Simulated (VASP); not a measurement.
# TaMn2N3 (P6/mmm) in VASP: single point with PBE

Aim: the single point of TaMn2N3 with PBE.

Everything below comes from runs of VASP 6.6.1. Logs are shortened: lines on timing, memory, paths and dates and some standing lists are left out, and cuts for length are marked.

### Step 1. The cell of the first run

It takes space group P6/mmm (No. 191, hexagonal). Conventional cell: a = 5.786 Å, b = 5.786 Å, c = 2.675 Å, α = 90.00°, β = 90.00°, γ = 120.00°. Ta (site symmetry 6/mmm) has 2 Ta at 2.67 Å and 6 N at 2.89 Å and 6 Mn at 3.34 Å within 3.5 Å. Mn (site symmetry -6m2) has 3 N at 1.67 Å within 2.2 Å. Within 2.2 Å of N (site symmetry mmm) lie 2 Mn at 1.67 Å.

The cell was generated, and may not be a known phase.

### Step 2. Single point, PBE, collinear spin

INCAR reads:

```
SYSTEM = TaMn2N3
PREC = Accurate ; ENCUT = 700
EDIFF = 1E-6 ; ISMEAR = 0
SIGMA = 0.1 ; LREAL = .False.
LASPH = .True. ; NELM = 200
ALGO = Normal ; ISIF = 2
LWAVE = .False. ; LCHARG = .True.
ISPIN = 2 ; MAGMOM = 0.19 0 0 0 0 0
LORBIT = 11 ; LMAXMIX = 4
GGA = PE ; LELF = .True.
LVHAR = .True. ; NBANDS = 42
GGA_COMPAT = .False.
```

KPOINTS reads:

```
regular mesh
0
Gamma
  3 3 6
  0 0 0
```

POSCAR reads:

```
TaMn2N3
1.0
    5.7857226583      0.0000000000      0.0000000000
   -2.8928613292      5.0105828014      0.0000000000
    0.0000000000      0.0000000000      2.6746683468
Ta Mn N
1 2 3
Direct
    0.0000000000      0.0000000000      0.5000000000
    0.3333333333      0.6666666667      0.5000000000
    0.6666666667      0.3333333333      0.5000000000
    0.5000000000      0.0000000000      0.5000000000
    0.0000000000      0.5000000000      0.5000000000
    0.5000000000      0.5000000000      0.5000000000
```

Potentials or basis: VASP PAW PBE potentials, release 64 (Ta_sv_GW, Mn_sv, N).

Started as:

```
> cat potpaw_PBE.64/Ta_sv_GW/POTCAR potpaw_PBE.64/Mn_sv/POTCAR potpaw_PBE.64/N/POTCAR > POTCAR
> mpirun -np 1 vasp_std > vasp.out
```

OUTCAR:

```text
SYSTEM = TaMn2N3
   PREC = Accurate
   ENCUT = 700
   EDIFF = 1E-6
   ISMEAR = 0
   LREAL = .False.
   LASPH = .True.
   NELM = 200
   ISIF = 2
   ISPIN = 2
   LORBIT = 11
   GGA = PE

 ion  position               nearest neighbor table
   1  0.000  0.000  0.500-
   2  0.333  0.667  0.500-   5 1.67   4 1.67   6 1.67
   3  0.667  0.333  0.500-   5 1.67   4 1.67   6 1.67
   4  0.500  0.000  0.500-   2 1.67   3 1.67
   5  0.000  0.500  0.500-   2 1.67   3 1.67
   6  0.500  0.500  0.500-   2 1.67   3 1.67

  LATTYP: Found a hexagonal cell.
 ALAT       =     5.7857226583
 C/A-ratio  =     0.4622876873

  Lattice vectors:

 A1 = (   5.7857226583,   0.0000000000,   0.0000000000)
 A2 = (  -2.8928613292,   5.0105828014,   0.0000000000)
 A3 = (   0.0000000000,   0.0000000000,   2.6746683468)

Analysis of symmetry for initial positions (statically):
=====================================================================
 Subroutine PRICEL returns:
 Original cell was already a primitive cell.

 Routine SETGRP: Setting up the symmetry group for a
 hexagonal supercell.

 Subroutine GETGRP returns: Found 24 space group operations
 (whereof 24 operations were pure point group operations)
 out of a pool of 24 trial point group operations.

The static configuration has the point symmetry D_6h.

Analysis of symmetry for dynamics (positions and initial velocities):
=====================================================================
 Subroutine PRICEL returns:
 Original cell was already a primitive cell.

 Routine SETGRP: Setting up the symmetry group for a
 hexagonal supercell.

 Subroutine GETGRP returns: Found 24 space group operations
 (whereof 24 operations were pure point group operations)
 out of a pool of 24 trial point group operations.

The dynamic configuration has the point symmetry D_6h.

Analysis of structural, dynamic, and magnetic symmetry:
=====================================================================
 Subroutine PRICEL returns:
 Original cell was already a primitive cell.

 Routine SETGRP: Setting up the symmetry group for a
 hexagonal supercell.

 Subroutine GETGRP returns: Found 24 space group operations
 (whereof 24 operations were pure point group operations)
 out of a pool of 24 trial point group operations.

The overall configuration has the point symmetry D_6h.

 Subroutine INISYM returns: Found 24 space group operations
 (whereof 24 operations are pure point group operations),
 and found     1 'primitive' translations

----------------------------------------------------------------------------------------

                                     Primitive cell

  volume of cell :      77.5382

  direct lattice vectors                    reciprocal lattice vectors
     5.785722658  0.000000000  0.000000000     0.172839256  0.099788791  0.000000000
    -2.892861329  5.010582801  0.000000000     0.000000000  0.199577582  0.000000000
     0.000000000  0.000000000  2.674668347     0.000000000  0.000000000  0.373878130

  length of vectors
     5.785722658  5.785722658  2.674668347     0.199577582  0.199577582  0.373878130

  position of ions in fractional coordinates (direct lattice)
     0.000000000  0.000000000  0.500000000
     0.333333333  0.666666667  0.500000000
     0.666666667  0.333333333  0.500000000
     0.500000000  0.000000000  0.500000000
     1.000000000  0.500000000  0.500000000
     0.500000000  0.500000000  0.500000000

  ion indices of the primitive-cell ions
   primitive index   ion index
                 1           1
                 2           2
                 3           3
                 4           4
                 5           5
                 6           6

----------------------------------------------------------------------------------------

 KPOINTS: regular mesh

Automatic generation of k-mesh.
 Grid dimensions read from file:
 generate k-points for:    3    3    6

 Generating k-lattice:

  Cartesian coordinates                     Fractional coordinates (reciprocal lattice)
     0.057613085  0.033262930  0.000000000     0.333333333 -0.000000000  0.000000000
     0.000000000  0.066525861  0.000000000     0.000000000  0.333333333  0.000000000
     0.000000000  0.000000000  0.062313022     0.000000000  0.000000000  0.166666667

  Length of vectors
     0.066525861  0.066525861  0.062313022

  Shift w.r.t. Gamma in fractional coordinates (k-lattice)
     0.000000000  0.000000000  0.000000000

 Subroutine IBZKPT returns following result:
 ===========================================

 Found     12 irreducible k-points:

 Following reciprocal coordinates:
            Coordinates               Weight
  0.000000  0.000000  0.000000      1.000000
  0.333333  0.000000  0.000000      6.000000
  0.333333  0.333333  0.000000      2.000000
  0.000000  0.000000  0.166667      2.000000
  0.333333  0.000000  0.166667     12.000000
  0.333333  0.333333  0.166667      4.000000
  0.000000  0.000000  0.333333      2.000000
  0.333333  0.000000  0.333333     12.000000
  0.333333  0.333333  0.333333      4.000000
  0.000000  0.000000  0.500000      1.000000
  0.333333  0.000000  0.500000      6.000000
  0.333333  0.333333  0.500000      2.000000
   k-points           NKPTS =     12   k-points in BZ     NKDIM =     12   number of bands    NBANDS=     42
   number of dos      NEDOS =    301   number of ions     NIONS =      6
   total plane-waves  NPLWV =  60000
   dimension x,y,z NGX =    50 NGY =   50 NGZ =   24
   dimension x,y,z NGXF=   100 NGYF=  100 NGZF=   48
   ions per type =               1   2   3
   NGX,Y,Z   is equivalent  to a cutoff of  14.37, 14.37, 14.92 a.u.
   NGXF,Y,Z  is equivalent  to a cutoff of  28.73, 28.73, 29.83 a.u.
 SYSTEM =  TaMn2N3
   PREC   = accura    normal or accurate (medium, high low for compatibility)
   ISTART =      0    job   : 0-new  1-cont  2-samecut
   ICHARG =      2    charge: 1-file 2-atom 10-const
   ISPIN  =      2    spin polarized calculation?
   LNONCOLLINEAR =      F non collinear calculations
   LSORBIT =      F    spin-orbit coupling
   LASPH  =      T    aspherical Exc in radial PAW
   ENCUT  =  700.0 eV  51.45 Ry    7.17 a.u.  12.48 12.48  5.77*2*pi/ulx,y,z
   NELM   =    200;   NELMIN=  2; NELMDL= -5     # of ELM steps
   EDIFF  = 0.1E-05   stopping-criterion for ELM
   LREAL  =      F    real-space projection
   EDIFFG = 0.1E-04   stopping-criterion for IOM
   NSW    =      0    number of steps for IOM
   IBRION =     -1    ionic relax: 0-MD 1-quasi-New 2-CG
   NFREE  =      0    steps in history (QN), initial steepest desc. (CG)
   ISIF   =      2    stress and relaxation
   ISYM   =      2    0-nonsym 1-usesym 2-fastsym
   POTIM  = 0.5000    time-step for ionic-motion
   TEBEG  =    0.0;   TEEND  =   0.0 temperature during run
   PSTRESS=    0.0 pullay stress
   NELECT =      58.0000    total number of electrons
   NUPDOWN=      -1.0000    fix difference up-down
   EMIN   =  10.00;   EMAX   =-10.00  energy-range for DOS
   EFERMI =   0.00;   METHOD = LEGACY
   ISMEAR =     0;   SIGMA  =   0.10  broadening in eV -4-tet -1-fermi 0-gaus
   EFERMI_NEDOS =   21; number of points for ismear=-14 and -15
   IALGO  =     38    algorithm
   IMIX   =      4    mixing-type and parameters
     AMIX     =   0.40;   BMIX     =  1.00
     AMIX_MAG =   1.60;   BMIX_MAG =  1.00
  volume/ion in A,a.u.               =      12.92        87.21
  Fermi-wavevector in a.u.,A,eV,Ry     =   1.486092  2.808306 30.048033  2.208468
  Thomas-Fermi vector in A             =   2.599421
   LORBIT       =     11    0 simple, 1 ext, 2 COOP (PROOUT), +10 PAW based schemes
   GGA     = PE    functional components
   LHFCALC =     F    Hartree Fock is set to
   AEXX    =    0.0000 exact exchange contribution
   IVDW    =     0    specifies the selected vdW correction
   LEPSILON=     F    determine dielectric tensor
   LRPA    =     F    only Hartree local field effects (RPA)
 spin polarized calculation
 Gauss-broadening in eV      SIGMA  =   0.10
  energy-cutoff  :      700.00
  volume of cell :       77.54
 maximum number of plane-waves:      3282
 NGX is ok and might be reduce to    50

 number of electron      58.0000022 magnetization      -0.0000859

 number of electron      58.0000022 magnetization       0.0000408

 Free energy of the ion-electron system (eV)
  ---------------------------------------------------
  ext. energy  EPLUGINS =         0.00000000
  ---------------------------------------------------
  free energy    TOTEN  =       -54.09285252 eV

  energy without entropy =      -54.08688544  energy(sigma->0) =      -54.08986898

 E-fermi :   7.6697     XC(G=0): -11.5399

 val. band max:        7.3979014583   @ k =   0.0000   0.0000   0.0000
 cond. band min:       7.7013954503   @ k =   0.3333   0.0000   0.5000
 fundamental gap:      0.3034939921
 Fermi energy:         7.6697305305

 spin component 1

 k-point     1 :       0.0000    0.0000    0.0000
  band No.  band energies     occupation
      1     -72.2295      1.00000
      2     -72.2275      1.00000
      3     -61.3516      1.00000
      4     -41.3849      1.00000
      5     -41.3849      1.00000
      6     -41.3691      1.00000
[... 33 lines left out ...]
     40      12.4301      0.00000
     41      14.1573      0.00000

 k-point     2 :       0.3333    0.0000    0.0000
  band No.  band energies     occupation
      1     -72.2291      1.00000
      2     -72.2279      1.00000
      3     -61.3516      1.00000
      4     -41.3861      1.00000
      5     -41.3823      1.00000
      6     -41.3716      1.00000
[... 429 lines left out ...]
     40      12.0074      0.00000
     41      13.2396      0.00000

 k-point    12 :       0.3333    0.3333    0.5000
  band No.  band energies     occupation
      1     -72.2098      1.00000
      2     -72.2098      1.00000
      3     -61.2468      1.00000
      4     -41.3680      1.00000
      5     -41.3588      1.00000
      6     -41.3588      1.00000
[... 33 lines left out ...]
     40      11.4624      0.00000
     41      14.5794      0.00000
 Fermi energy:         7.6697305305

 spin component 2

 k-point     1 :       0.0000    0.0000    0.0000
  band No.  band energies     occupation
      1     -72.2295      1.00000
      2     -72.2275      1.00000
      3     -61.3516      1.00000
      4     -41.3849      1.00000
      5     -41.3849      1.00000
      6     -41.3692      1.00000
[... 33 lines left out ...]
     40      12.4301      0.00000
     41      14.1573      0.00000

 k-point     2 :       0.3333    0.0000    0.0000
  band No.  band energies     occupation
      1     -72.2291      1.00000
      2     -72.2280      1.00000
      3     -61.3516      1.00000
      4     -41.3861      1.00000
      5     -41.3823      1.00000
      6     -41.3717      1.00000
[... 429 lines left out ...]
     40      12.0074      0.00000
     41      13.2396      0.00000

 k-point    12 :       0.3333    0.3333    0.5000
  band No.  band energies     occupation
      1     -72.2098      1.00000
      2     -72.2098      1.00000
      3     -61.2468      1.00000
      4     -41.3680      1.00000
      5     -41.3588      1.00000
      6     -41.3588      1.00000
[... 33 lines left out ...]
     40      11.4624      0.00000
     41      14.5794      0.00000
 [bands above 41 left out]

------------------------ aborting loop because EDIFF is reached ----------------------------------------

  FORCE on cell =-STRESS in cart. coord.  units (eV):
  Direction    XX          YY          ZZ          XY          YZ          ZX
  --------------------------------------------------------------------------------------
  -------------------------------------------------------------------------------------
  Total       -0.1364051     -0.1364051     -0.2703821      0.0000000      0.0000000     -0.0000000
  in kB       -2.8185477     -2.8185477     -5.5869240      0.0000000      0.0000000     -0.0000000
  external PRESSURE =      -3.7413398 kB  Pullay stress =       0.0000000 kB

 VOLUME and BASIS-vectors are now :
 -----------------------------------------------------------------------------
  energy-cutoff  :      700.00
  volume of cell :       77.54
      direct lattice vectors                 reciprocal lattice vectors
     5.785722658  0.000000000  0.000000000     0.172839256  0.099788791  0.000000000
    -2.892861329  5.010582801  0.000000000     0.000000000  0.199577582  0.000000000
     0.000000000  0.000000000  2.674668347     0.000000000  0.000000000  0.373878130

 POSITION                                       TOTAL-FORCE (eV/Angst)
 -----------------------------------------------------------------------------------
      0.00000      0.00000      1.33733        -0.000000      0.000000      0.000000
     -0.00000      3.34039      1.33733         0.000000     -0.000000      0.000000
      2.89286      1.67019      1.33733        -0.000000      0.000000      0.000000
      2.89286      0.00000      1.33733        -0.000000      0.000000      0.000000
     -1.44643      2.50529      1.33733        -0.000000      0.000000      0.000000
      1.44643      2.50529      1.33733        -0.000000      0.000000      0.000000
 -----------------------------------------------------------------------------------
    total drift:                                0.000000     -0.000000      0.000000

  FREE ENERGIE OF THE ION-ELECTRON SYSTEM (eV)
  ---------------------------------------------------
  free  energy   TOTEN  =       -54.0928525155 eV

  energy  without entropy=      -54.0868854382  energy(sigma->0) =      -54.08986898

 total charge

# of ion       s       p       d       f       tot
--------------------------------------------------
    1        3.101   5.965   2.311   0.020  11.397
    2        2.286   6.141   4.838   0.000  13.265
    3        2.286   6.141   4.838   0.000  13.265
    4        1.305   2.380   0.000   0.000   3.685
    5        1.305   2.380   0.000   0.000   3.685
    6        1.305   2.380   0.000   0.000   3.685
--------------------------------------------------
tot         11.588  25.389  11.987   0.020  48.984

 magnetization (x)

# of ion       s       p       d       f       tot
--------------------------------------------------
    1        0.000  -0.000   0.000  -0.000   0.000
    2       -0.000   0.000  -0.000   0.000  -0.000
    3       -0.000   0.000  -0.000   0.000  -0.000
    4        0.000   0.000   0.000   0.000   0.000
    5        0.000   0.000   0.000   0.000   0.000
    6        0.000   0.000   0.000   0.000   0.000
--------------------------------------------------
tot          0.000  -0.000  -0.000  -0.000   0.000
```

It took 3.9 min on 1 thread of Intel Xeon 6975P-C (Granite Rapids), shared host; peak memory 0.34 GiB.

What came out:

```yaml
Free_energy: -54.0929 eV
Pressure: -0.4 GPa
Band_gap_on_the_k_mesh: zero (filled and empty bands overlap)
Net_moment: 0.00 μB per cell
Valence_electrons_inside_the_program's_atomic_spheres: Ta 11.40; Mn 13.27; N 3.69
```

Stress tensor (GPa, compression positive):
```
-0.28  0.00  0.00
 0.00 -0.28  0.00
 0.00  0.00 -0.56
```

Caveat: the k points lie up to 0.42 Å⁻¹ apart, too coarse for converged energies and pressures of a metal; spin-orbit coupling is left out, which moves the levels of the heavy elements. With open d or f shells a metallic result of PBE can be an artefact of self-interaction; +U or a hybrid may open a gap.

The gap in the log of VASP goes by the Fermi energy; the results here count the filled bands.